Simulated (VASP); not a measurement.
# Gd (Im-3m) in VASP: settings compared

Gd is run at these levels: PBEsol, LDA; tasks: single point.

All numbers are computed with VASP 6.6.1; they aren't measurements. Logs are shortened: lines on timing, memory, paths and dates and some standing lists are left out, and cuts for length are marked.

## 1. The cell of the first run

The structure is cubic, space group Im-3m (No. 229). The conventional cell has a = 4.077 Å, b = 4.077 Å, c = 4.077 Å, α = 90.00°, β = 90.00°, γ = 90.00°. Gd (site symmetry m-3m) has 14 Gd at 3.53 to 4.08 Å within 4.6 Å.

This isn't the form of Gd at room conditions, which is hcp.

## 2. Single point, PBEsol, collinear spin, ferromagnetic start (33.88 Å³/atom)

INCAR

```
PREC     = Accurate       # precision mode
ENCUT    = 520            # plane-wave cutoff, eV
EDIFF    = 1E-6           # SCF threshold, eV
ISMEAR   = -1             # smearing method
SIGMA    = 0.05           # smearing width, eV
LREAL    = False          # projectors in reciprocal space
LASPH    = True           # aspherical terms in the spheres
NELM     = 150            # most SCF steps
ALGO     = Normal         # electronic algorithm
ISIF     = 2              # what is computed and relaxed
LWAVE    = False          # write WAVECAR
LCHARG   = False          # write CHGCAR
ISPIN    = 2              # spin polarisation
MAGMOM   = 7              # initial moments
LORBIT   = 11             # projections on sites
LMAXMIX  = 6              # l up to which the mixer works
GGA      = PS             # functional
NBANDS   = 19             # bands
```

KPOINTS

```
regular mesh
0
Gamma
  9 9 9
```

POSCAR

```
Gd
1.0
   -2.0384109869      2.0384109869      2.0384109869
    2.0384109869     -2.0384109869      2.0384109869
    2.0384109869      2.0384109869     -2.0384109869
Gd
1
Direct
    0.0000000000      0.0000000000      0.0000000000
```

Potentials or basis: VASP PAW PBE potentials, release 64 (Gd).

Command:

```bash
cat potpaw_PBE.64/Gd/POTCAR > POTCAR
mpirun -np 1 vasp_std > vasp.out
```

OUTCAR:

```text
PREC = Accurate
   ENCUT = 520
   EDIFF = 1E-6
   ISMEAR = -1
   LREAL = False
   LASPH = True
   NELM = 150
   ISIF = 2
   ISPIN = 2
   LORBIT = 11
   GGA = PS

 ion  position               nearest neighbor table
   1  0.000  0.000  0.000-

  LATTYP: Found a body centered cubic cell.
 ALAT       =     4.0768219738

  Lattice vectors:

 A1 = (  -2.0384109869,   2.0384109869,   2.0384109869)
 A2 = (   2.0384109869,  -2.0384109869,   2.0384109869)
 A3 = (   2.0384109869,   2.0384109869,  -2.0384109869)

Analysis of symmetry for initial positions (statically):
=====================================================================
 Subroutine PRICEL returns:
 Original cell was already a primitive cell.

 Routine SETGRP: Setting up the symmetry group for a
 body centered cubic supercell.

 Subroutine GETGRP returns: Found 48 space group operations
 (whereof 48 operations were pure point group operations)
 out of a pool of 48 trial point group operations.

The static configuration has the point symmetry O_h .

Analysis of symmetry for dynamics (positions and initial velocities):
=====================================================================
 Subroutine PRICEL returns:
 Original cell was already a primitive cell.

 Routine SETGRP: Setting up the symmetry group for a
 body centered cubic supercell.

 Subroutine GETGRP returns: Found 48 space group operations
 (whereof 48 operations were pure point group operations)
 out of a pool of 48 trial point group operations.

The dynamic configuration has the point symmetry O_h .

Analysis of structural, dynamic, and magnetic symmetry:
=====================================================================
 Subroutine PRICEL returns:
 Original cell was already a primitive cell.

 Routine SETGRP: Setting up the symmetry group for a
 body centered cubic supercell.

 Subroutine GETGRP returns: Found 48 space group operations
 (whereof 48 operations were pure point group operations)
 out of a pool of 48 trial point group operations.

The overall configuration has the point symmetry O_h .

 Subroutine INISYM returns: Found 48 space group operations
 (whereof 48 operations are pure point group operations),
 and found     1 'primitive' translations

----------------------------------------------------------------------------------------

                                     Primitive cell

  volume of cell :      33.8794

  direct lattice vectors                    reciprocal lattice vectors
    -2.038410987  2.038410987  2.038410987     0.000000000  0.245289102  0.245289102
[... 99 lines left out ...]
   ISMEAR =    -1;   SIGMA  =   0.05  broadening in eV -4-tet -1-fermi 0-gaus
   EFERMI_NEDOS =   21; number of points for ismear=-14 and -15
   IALGO  =     38    algorithm
   IMIX   =      4    mixing-type and parameters
     AMIX     =   0.40;   BMIX     =  1.00
     AMIX_MAG =   1.60;   BMIX_MAG =  1.00
  volume/ion in A,a.u.               =      33.88       228.63
  Fermi-wavevector in a.u.,A,eV,Ry     =   1.325930  2.505644 23.920270  1.758090
  Thomas-Fermi vector in A             =   2.455354
   LORBIT       =     11    0 simple, 1 ext, 2 COOP (PROOUT), +10 PAW based schemes
   GGA     = PS    functional components
   LHFCALC =     F    Hartree Fock is set to
   AEXX    =    0.0000 exact exchange contribution
   IVDW    =     0    specifies the selected vdW correction
   LEPSILON=     F    determine dielectric tensor
   LRPA    =     F    only Hartree local field effects (RPA)
 spin polarized calculation
  energy-cutoff  :      520.00
  volume of cell :       33.88
 maximum number of plane-waves:       939
   NGX = 13   NGY = 13   NGZ = 13

 number of electron      18.0000009 magnetization       7.6137955

 Free energy of the ion-electron system (eV)
  ---------------------------------------------------
  ext. energy  EPLUGINS =         0.00000000
  ---------------------------------------------------
  free energy    TOTEN  =       -11.93166354 eV

  energy without entropy =      -11.91525593  energy(sigma->0) =      -11.92345974

 E-fermi :   2.7336     XC(G=0): -10.0039

 val. band max:        2.7265972127   @ k =  -0.3333  -0.4444   0.1111
 cond. band min:       2.7479310779   @ k =  -0.3333  -0.4444   0.1111
 fundamental gap:      0.0213338652
 Fermi energy:         2.7336083975

 spin component 1

 k-point     1 :       0.0000    0.0000    0.0000
  band No.  band energies     occupation
      1     -42.5660      1.00000
      2     -19.6162      1.00000
      3     -19.6162      1.00000
      4     -19.6162      1.00000
      5      -2.3187      1.00000
      6      -2.1352      1.00000
[... 517 lines left out ...]
     18      10.1245      0.00000
     19      12.5861      0.00000

 [... further k-points ...]

 spin component 2

 k-point     1 :       0.0000    0.0000    0.0000
  band No.  band energies     occupation
      1     -39.3501      1.00000
      2     -17.1953      1.00000
      3     -17.1953      1.00000
      4     -17.1953      1.00000
      5      -1.4555      1.00000
      6       3.0436      0.00203
[... 517 lines left out ...]
     18      11.5484      0.00000
     19      13.8814      0.00000

 [... further k-points ...]

------------------------ aborting loop because EDIFF is reached ----------------------------------------

  FORCE on cell =-STRESS in cart. coord.  units (eV):
  Direction    XX          YY          ZZ          XY          YZ          ZX
  --------------------------------------------------------------------------------------
  -------------------------------------------------------------------------------------
  Total       -0.4796725     -0.4796725     -0.4796725      0.0000000     -0.0000000      0.0000000
  in kB      -22.6840280    -22.6840280    -22.6840280      0.0000000     -0.0000000      0.0000000
  external PRESSURE =     -22.6840280 kB  Pullay stress =       0.0000000 kB

 VOLUME and BASIS-vectors are now :
 -----------------------------------------------------------------------------
  energy-cutoff  :      520.00
  volume of cell :       33.88
      direct lattice vectors                 reciprocal lattice vectors
    -2.038410987  2.038410987  2.038410987     0.000000000  0.245289102  0.245289102
     2.038410987 -2.038410987  2.038410987     0.245289102  0.000000000  0.245289102
     2.038410987  2.038410987 -2.038410987     0.245289102  0.245289102  0.000000000

 POSITION                                       TOTAL-FORCE (eV/Angst)
 -----------------------------------------------------------------------------------
      0.00000      0.00000      0.00000         0.000000     -0.000000      0.000000
 -----------------------------------------------------------------------------------
    total drift:                                0.000000      0.000000      0.000000

  FREE ENERGIE OF THE ION-ELECTRON SYSTEM (eV)
  ---------------------------------------------------
  free  energy   TOTEN  =       -11.9316635412 eV

  energy  without entropy=      -11.9152559306  energy(sigma->0) =      -11.92345974

 total charge

# of ion       s       p       d       f       tot
--------------------------------------------------
    1        2.069   5.544   0.571   6.988  15.173

 magnetization (x)

# of ion       s       p       d       f       tot
--------------------------------------------------
    1        0.002  -0.050   0.235   6.810   6.998
```

OSZICAR:

```text
N       E                     dE             d eps       ncg     rms          rms(c)
DAV:   1     0.970377438916E+02    0.97038E+02   -0.64253E+03  3435   0.472E+03
DAV:   2     0.504009844478E+01   -0.91998E+02   -0.81028E+02  3365   0.317E+02
DAV:   3    -0.839614303813E+01   -0.13436E+02   -0.13062E+02  4078   0.994E+01
DAV:   4    -0.989470584864E+01   -0.14986E+01   -0.14881E+01  5225   0.256E+01
[... 18 lines left out ...]
DAV:  23    -0.119320048926E+02   -0.58570E-04   -0.84944E-06  3422   0.711E-02    0.118E+00
DAV:  24    -0.119317562888E+02    0.24860E-03   -0.21276E-04  3234   0.345E-01    0.131E+00
DAV:  25    -0.119316579172E+02    0.98372E-04   -0.38713E-04  3606   0.433E-01    0.115E+00
DAV:  26    -0.119316631124E+02   -0.51952E-05   -0.48697E-05  4152   0.392E-02    0.895E-01
DAV:  27    -0.119316635412E+02   -0.42881E-06   -0.26224E-06  3435   0.235E-02
   1 F= -.11931664E+02 E0= -.11923460E+02  d E =-.164076E-01  mag=     7.6149
```

stdout:

```text
POSCAR found type information on POSCAR Gd
 POSCAR found :  1 types and       1 ions
 scaLAPACK will be used
 -----------------------------------------------------------------------------
|                                                                             |
|                                                                             |
|     You enforced a specific xc type in the INCAR file but a different       |
|     I HOPE YOU KNOW WHAT YOU ARE DOING!                                     |
|                                                                             |
 -----------------------------------------------------------------------------

 LDA part: xc-table for (Slater+PW92), standard interpolation
 POSCAR, INCAR and KPOINTS ok, starting setup
 FFT: planning ... GRIDC
 FFT: planning ... GRID_SOFT
 FFT: planning ... GRID
 WAVECAR not read
 entering main loop
```

Wall time 1.7 min (1 thread of Intel Xeon Platinum 8488C (Sapphire Rapids), shared host); peak memory 0.18 GiB.

Results:

```yaml
Free_energy: -11.9317 eV
Pressure: -2.3 GPa
Net_moment: 7.61 μB per cell
Site_moments: Gd +7.00 μB
Valence_electrons_inside_the_program's_atomic_spheres: Gd 15.17
```

Caveat: the PAW data sets were made with another functional, which shifts forces and pressure a little; spin-orbit coupling is left out, which moves the levels of the heavy elements; semilocal functionals describe open f shells poorly, which spoils levels, moments and volumes. The state reached can hang on the start; a lower one may exist.

## 3. Single point, LDA, collinear spin, ferromagnetic start (31.22 Å³/atom)

This run uses another cell than the first one, of 31.22 Å³/atom.

INCAR

```
PREC = Accurate
ENCUT = 520
EDIFF = 1E-6
ISMEAR = -1
SIGMA = 0.05
LREAL = False
LASPH = True
NELM = 150
ALGO = Fast
ISIF = 2
LWAVE = False
LCHARG = False
ISPIN = 2
MAGMOM = 7
LORBIT = 11
LMAXMIX = 6
GGA = CA
NBANDS = 19
```

KPOINTS

```
Automatic mesh
0
Gamma
  9 9 9
```

POSCAR

```
Gd
1.0
   -1.9836618701      1.9836618701      1.9836618701
    1.9836618701     -1.9836618701      1.9836618701
    1.9836618701      1.9836618701     -1.9836618701
Gd
1
Direct
    0.0000000000      0.0000000000      0.0000000000
```

Potentials or basis: VASP PAW PBE potentials, release 64 (Gd).

Command:

```bash
cat potpaw_PBE.64/Gd/POTCAR > POTCAR
mpirun -np 1 vasp_std > vasp.out
```

It took 3 min on 1 thread of Intel Xeon Platinum 8375C at 2.90GHz (Ice Lake), shared host; peak memory 0.18 GiB.

Results (log left out):

```
Free energy                                           : -11.5892 eV
Pressure                                              : -2.3 GPa
Net moment                                            : 7.45 μB per cell
Site moments                                          : Gd +6.94 μB
Valence electrons inside the program's atomic spheres : Gd 15.23
```

Levels at points of the mesh, in eV from the Fermi level:
Spin up:
| k point | band 9 | band 10 | band 11 | band 12 | band 13 | band 14 | band 15 | band 16 | band 17 | band 18 |
| --- | --- | --- | --- | --- | --- | --- | --- | --- | --- | --- |
| (0.00, 0.00, 0.00) | -4.30 | -4.30 | -4.30 | -4.27 | 1.38 | 1.38 | 1.38 | 3.73 | 3.73 | 10.84 |
Spin down:
```tsv
k point	band 3	band 4	band 5	band 6	band 7	band 8
(0.00, 0.00, 0.00)	-19.62	-19.62	-4.31	0.27	0.27	0.27
```

Caveat: the PAW data sets were made with another functional, which shifts forces and pressure a little; spin-orbit coupling is left out, which moves the levels of the heavy elements; semilocal functionals describe open f shells poorly, which spoils levels, moments and volumes. The state reached can hang on the start; a lower one may exist.

## 4. Single point, LDA, collinear spin, ferromagnetic start (35.21 Å³/atom)

This run uses another cell than the first one, of 35.21 Å³/atom.

INCAR

```
SYSTEM = Gd
PREC = Accurate ; ENCUT = 520
EDIFF = 1E-7 ; ISMEAR = -1
SIGMA = 0.05 ; LREAL = .FALSE.
LASPH = .TRUE. ; NELM = 150
ALGO = Normal ; ISIF = 2
LWAVE = .FALSE. ; LCHARG = .TRUE.
ISPIN = 2 ; MAGMOM = 7
LORBIT = 11 ; LMAXMIX = 6
GGA = CA ; LELF = .TRUE.
LVHAR = .TRUE. ; NBANDS = 19
```

KPOINTS

```
Automatic mesh
0
G
  9 9 9
  0 0 0
```

POSCAR

```
Gd
1.0
   -2.0647159654      2.0647159654      2.0647159654
    2.0647159654     -2.0647159654      2.0647159654
    2.0647159654      2.0647159654     -2.0647159654
Gd
1
Direct
    0.0000000000      0.0000000000      0.0000000000
```

Command:

```bash
cat potpaw_PBE.64/Gd/POTCAR > POTCAR
mpirun -np 1 vasp_std > vasp.out
```

It took 2.3 min on 1 thread of Intel Xeon Platinum 8375C at 2.90GHz (Ice Lake), shared host; peak memory 0.18 GiB.

The run converged. Its results:

```
Free energy                                           : -11.4927 eV
Pressure                                              : -5.3 GPa
Net moment                                            : 7.45 μB per cell
Site moments                                          : Gd +6.91 μB
Valence electrons inside the program's atomic spheres : Gd 15.18
```

Levels at points of the mesh, in eV from the Fermi level:
Spin up:
| k point | band 11 | band 12 | band 13 | band 14 | band 15 | band 16 |
| --- | --- | --- | --- | --- | --- | --- |
| (0.00, 0.00, 0.00) | -4.42 | -4.39 | 1.29 | 1.29 | 1.29 | 3.37 |
Spin down:
```tsv
k point	band 1	band 2	band 3	band 4	band 5	band 6	band 7	band 8	band 9	band 10
(0.00, 0.00, 0.00)	-41.96	-19.91	-19.91	-19.91	-4.19	0.20	0.20	0.20	0.47	0.47
```

Caveat: the cell stands under tension; the PAW data sets were made with another functional, which shifts forces and pressure a little; spin-orbit coupling is left out, which moves the levels of the heavy elements; semilocal functionals describe open f shells poorly, which spoils levels, moments and volumes.

## 5. The runs side by side

```csv
level,cell,gap on the mesh (eV),pressure (GPa),moment (μB)
PBEsol,"a = 3.531 Å, angles 109.5°, 1 atom",none,-2.3,7.61
LDA,"a = 3.436 Å, angles 109.5°, 1 atom",none,-2.3,7.45
LDA,"a = 3.576 Å, angles 109.5°, 1 atom",none,-5.3,7.45
```

Alike in all rows: task single point; potentials or basis VASP PAW PBE potentials, release 64 (Gd); spin collinear, ferromagnetic start; k mesh 9 × 9 × 9; cutoff (eV) 520; smearing fermi-dirac 0.05 eV.

Caveats: the PAW data sets were made with another functional, which shifts forces and pressure a little; spin-orbit coupling is left out, which moves the levels of the heavy elements; semilocal functionals describe open f shells poorly, which spoils levels, moments and volumes; the cell stands under tension (at least some runs).

Absolute energies hang on the potentials; compare differences alone.

The gap in the log of VASP goes by the Fermi energy; the results here count the filled bands.